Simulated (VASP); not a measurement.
# Mg in VASP: single point with PBE

Aim: the single point of Mg with PBE.

All numbers are computed with VASP 6.6.1; they aren't measurements. Logs are shortened: lines on timing, memory, paths and dates and some standing lists are left out, and cuts for length are marked.

## (1) The cell of the first run

The cell holds a sublattice, 1 atom: a = 3.966 Å, b = 3.966 Å, c = 3.966 Å, α = 90.00°, β = 90.00°, γ = 90.00°.

## (2) Single point, PBE

INCAR reads:

```
  ALGO = Normal
  EDIFF = 1E-6
  ENCUT = 520
  GGA = PE
  GGA_COMPAT = F
  ISIF = 2
  ISMEAR = 0
  LASPH = T
  LCHARG = F
  LREAL = F
  LWAVE = F
  NBANDS = 7
  NELM = 120
  PREC = Accurate
  SIGMA = 0.1
```

KPOINTS reads:

```
k-points
0
Gamma
  8 8 8
```

POSCAR reads:

```
Mg
1.0
    3.9662863200      0.0000000000      0.0000000000
    0.0000000000      3.9662863200      0.0000000000
    0.0000000000      0.0000000000      3.9662863200
Mg
1
Direct
    0.0000000000      0.0000000000      0.0000000000
```

Potentials or basis: VASP PAW PBE potentials, release 64 (Mg).

Run with:

```
$ cat potpaw_PBE.64/Mg/POTCAR > POTCAR
$ mpirun -np 1 vasp_std > vasp.out
```

OUTCAR:

```text
EDIFF = 1E-6
   ENCUT = 520
   GGA = PE
   ISIF = 2
   ISMEAR = 0
   LASPH = T
   LREAL = F
   NELM = 120
   PREC = Accurate

 ion  position               nearest neighbor table
   1  0.000  0.000  0.000-

  LATTYP: Found a simple cubic cell.
 ALAT       =     3.9662863200

  Lattice vectors:

 A1 = (   3.9662863200,   0.0000000000,   0.0000000000)
 A2 = (   0.0000000000,   3.9662863200,   0.0000000000)
 A3 = (   0.0000000000,   0.0000000000,   3.9662863200)

Analysis of symmetry for initial positions (statically):
=====================================================================
 Subroutine PRICEL returns:
 Original cell was already a primitive cell.

 Routine SETGRP: Setting up the symmetry group for a
 simple cubic supercell.

 Subroutine GETGRP returns: Found 48 space group operations
 (whereof 48 operations were pure point group operations)
 out of a pool of 48 trial point group operations.

The static configuration has the point symmetry O_h .

Analysis of symmetry for dynamics (positions and initial velocities):
=====================================================================
 Subroutine PRICEL returns:
 Original cell was already a primitive cell.

 Routine SETGRP: Setting up the symmetry group for a
 simple cubic supercell.

 Subroutine GETGRP returns: Found 48 space group operations
 (whereof 48 operations were pure point group operations)
 out of a pool of 48 trial point group operations.

The dynamic configuration has the point symmetry O_h .

 Subroutine INISYM returns: Found 48 space group operations
 (whereof 48 operations are pure point group operations),
 and found     1 'primitive' translations

----------------------------------------------------------------------------------------

                                     Primitive cell

  volume of cell :      62.3953

  direct lattice vectors                    reciprocal lattice vectors
     3.966286320  0.000000000  0.000000000     0.252125016  0.000000000  0.000000000
     0.000000000  3.966286320  0.000000000     0.000000000  0.252125016  0.000000000
     0.000000000  0.000000000  3.966286320     0.000000000  0.000000000  0.252125016

  length of vectors
     3.966286320  3.966286320  3.966286320     0.252125016  0.252125016  0.252125016

  position of ions in fractional coordinates (direct lattice)
     0.000000000  0.000000000  0.000000000

  ion indices of the primitive-cell ions
[... 69 lines left out ...]
   LNONCOLLINEAR =      F non collinear calculations
   LSORBIT =      F    spin-orbit coupling
   LASPH  =      T    aspherical Exc in radial PAW
   ENCUT  =  520.0 eV  38.22 Ry    6.18 a.u.   7.37  7.37  7.37*2*pi/ulx,y,z
   NELM   =    120;   NELMIN=  2; NELMDL= -5     # of ELM steps
   EDIFF  = 0.1E-05   stopping-criterion for ELM
   LREAL  =      F    real-space projection
   EDIFFG = 0.1E-04   stopping-criterion for IOM
   NSW    =      0    number of steps for IOM
   IBRION =     -1    ionic relax: 0-MD 1-quasi-New 2-CG
   NFREE  =      0    steps in history (QN), initial steepest desc. (CG)
   ISIF   =      2    stress and relaxation
   ISYM   =      2    0-nonsym 1-usesym 2-fastsym
   POTIM  = 0.5000    time-step for ionic-motion
   TEBEG  =    0.0;   TEEND  =   0.0 temperature during run
   PSTRESS=    0.0 pullay stress
   NELECT =       2.0000    total number of electrons
   NUPDOWN=      -1.0000    fix difference up-down
   EMIN   =  10.00;   EMAX   =-10.00  energy-range for DOS
   EFERMI =   0.00;   METHOD = LEGACY
   ISMEAR =     0;   SIGMA  =   0.10  broadening in eV -4-tet -1-fermi 0-gaus
   EFERMI_NEDOS =   21; number of points for ismear=-14 and -15
   IALGO  =     38    algorithm
   IMIX   =      4    mixing-type and parameters
     AMIX     =   0.40;   BMIX     =  1.00
     AMIX_MAG =   1.60;   BMIX_MAG =  1.00
  volume/ion in A,a.u.               =      62.40       421.06
  Fermi-wavevector in a.u.,A,eV,Ry     =   0.520037  0.982727  3.679536  0.270438
  Thomas-Fermi vector in A             =   1.537698
   LORBIT       =      0    0 simple, 1 ext, 2 COOP (PROOUT), +10 PAW based schemes
   GGA     = PE    functional components
   LHFCALC =     F    Hartree Fock is set to
   AEXX    =    0.0000 exact exchange contribution
   IVDW    =     0    specifies the selected vdW correction
   LEPSILON=     F    determine dielectric tensor
   LRPA    =     F    only Hartree local field effects (RPA)
 non-spin polarized calculation
 Gauss-broadening in eV      SIGMA  =   0.10
  energy-cutoff  :      520.00
  volume of cell :       62.40
 maximum number of plane-waves:      1743
 NGX is ok and might be reduce to    30
   NGX = 15   NGY = 15   NGZ = 15

 number of electron       2.0000000 magnetization

 Free energy of the ion-electron system (eV)
  ---------------------------------------------------
  ext. energy  EPLUGINS =         0.00000000
  ---------------------------------------------------
  free energy    TOTEN  =        -0.45508580 eV

  energy without entropy =       -0.45321016  energy(sigma->0) =       -0.45414798

 E-fermi :  -0.9446     XC(G=0):  -5.6735

 val. band max:       -0.9974702268   @ k =   0.3750   0.3750   0.3750
 cond. band min:      -0.8524520503   @ k =   0.5000   0.2500   0.0000
 fundamental gap:      0.1450181765
 Fermi energy:        -0.9445775072

 k-point     1 :       0.0000    0.0000    0.0000
  band No.  band energies     occupation
      1      -4.5996      2.00000
      2       4.3140      0.00000
      3       4.3140      0.00000
      4       4.3140      0.00000
      5       4.9450      0.00000
      6       4.9450      0.00000
      7       6.4808      0.00000
[... 221 lines left out ...]
 k-point    24 :       0.5000    0.3750    0.1250
  band No.  band energies     occupation
      1      -1.5567      2.00000
      2      -0.1483      0.00000
      3       1.0639      0.00000
      4       2.9194      0.00000
      5       5.2685      0.00000
      6       7.1294      0.00000
      7       8.1359      0.00000

 [... further k-points ...]
[... 5 lines left out ...]
  --------------------------------------------------------------------------------------
  -------------------------------------------------------------------------------------
  Total       -0.9085475     -0.9085475     -0.9085475     -0.0000000     -0.0000000      0.0000000
  in kB      -23.3295335    -23.3295335    -23.3295335     -0.0000000     -0.0000000      0.0000000
  external PRESSURE =     -23.3295335 kB  Pullay stress =       0.0000000 kB

 VOLUME and BASIS-vectors are now :
 -----------------------------------------------------------------------------
  energy-cutoff  :      520.00
  volume of cell :       62.40
      direct lattice vectors                 reciprocal lattice vectors
     3.966286320  0.000000000  0.000000000     0.252125016  0.000000000  0.000000000
     0.000000000  3.966286320  0.000000000     0.000000000  0.252125016  0.000000000
     0.000000000  0.000000000  3.966286320     0.000000000  0.000000000  0.252125016

 POSITION                                       TOTAL-FORCE (eV/Angst)
 -----------------------------------------------------------------------------------
      0.00000      0.00000      0.00000         0.000000      0.000000      0.000000
 -----------------------------------------------------------------------------------
    total drift:                                0.000000     -0.000000     -0.000000

  FREE ENERGIE OF THE ION-ELECTRON SYSTEM (eV)
  ---------------------------------------------------
  free  energy   TOTEN  =        -0.4550858047 eV

  energy  without entropy=       -0.4532101601  energy(sigma->0) =       -0.45414798
```

OSZICAR:

```text
N       E                     dE             d eps       ncg     rms          rms(c)
DAV:   1    -0.175485105839E+00   -0.17549E+00   -0.56136E+02   490   0.168E+02
DAV:   2    -0.454102555173E+00   -0.27862E+00   -0.27802E+00   616   0.645E+00
DAV:   3    -0.455866304927E+00   -0.17637E-02   -0.17627E-02   602   0.569E-01
DAV:   4    -0.455873855486E+00   -0.75506E-05   -0.75505E-05   630   0.315E-02
DAV:   5    -0.455873871819E+00   -0.16333E-07   -0.16362E-07   637   0.130E-03    0.393E-01
DAV:   6    -0.455671574405E+00    0.20230E-03   -0.13103E-03   602   0.165E-01    0.261E-01
DAV:   7    -0.454907439854E+00    0.76413E-03   -0.54752E-03   546   0.335E-01    0.299E-02
DAV:   8    -0.455076650069E+00   -0.16921E-03   -0.29374E-04   567   0.542E-02    0.931E-03
DAV:   9    -0.455087027404E+00   -0.10377E-04   -0.26327E-05   588   0.197E-02    0.377E-03
DAV:  10    -0.455085703563E+00    0.13238E-05   -0.32068E-06   581   0.708E-03    0.560E-04
DAV:  11    -0.455085804712E+00   -0.10115E-06   -0.96319E-08   455   0.121E-03
   1 F= -.45508580E+00 E0= -.45414798E+00  d E =-.187564E-02
```

stdout:

```text
POSCAR found type information on POSCAR Mg
 POSCAR found :  1 types and       1 ions
 scaLAPACK will be used
 LDA part: xc-table for (Slater+PW92), standard interpolation
 POSCAR, INCAR and KPOINTS ok, starting setup
 FFT: planning ... GRIDC
 FFT: planning ... GRID_SOFT
 FFT: planning ... GRID
 WAVECAR not read
 entering main loop
```

Run time: 8.9 s. Hardware: 1 thread of AMD EPYC 7R43 (Zen 3), shared host; peak memory 0.13 GiB.

What came out:

```yaml
Free_energy: -0.4551 eV
Pressure: -2.3 GPa
Band_gap_on_the_k_mesh: zero (band 1 reaches 0.88 eV, above the bottom of band 2 at -1.37 eV)
```

Levels at points of the mesh, in eV from the Fermi level:
| k point | band 1 | band 2 | band 3 | band 4 | band 5 |
| --- | --- | --- | --- | --- | --- |
| (0.00, 0.00, 0.00) | -3.66 | 5.26 | 5.26 | 5.26 | 5.89 |
| (0.50, 0.00, 0.00) | -1.98 | -0.43 | 6.56 | 6.56 | 7.16 |
| (0.50, 0.50, 0.00) | -0.21 | 1.06 | 1.06 | 3.04 | 7.77 |
| (0.50, 0.50, 0.50) | 1.82 | 2.45 | 2.45 | 2.45 | 4.67 |
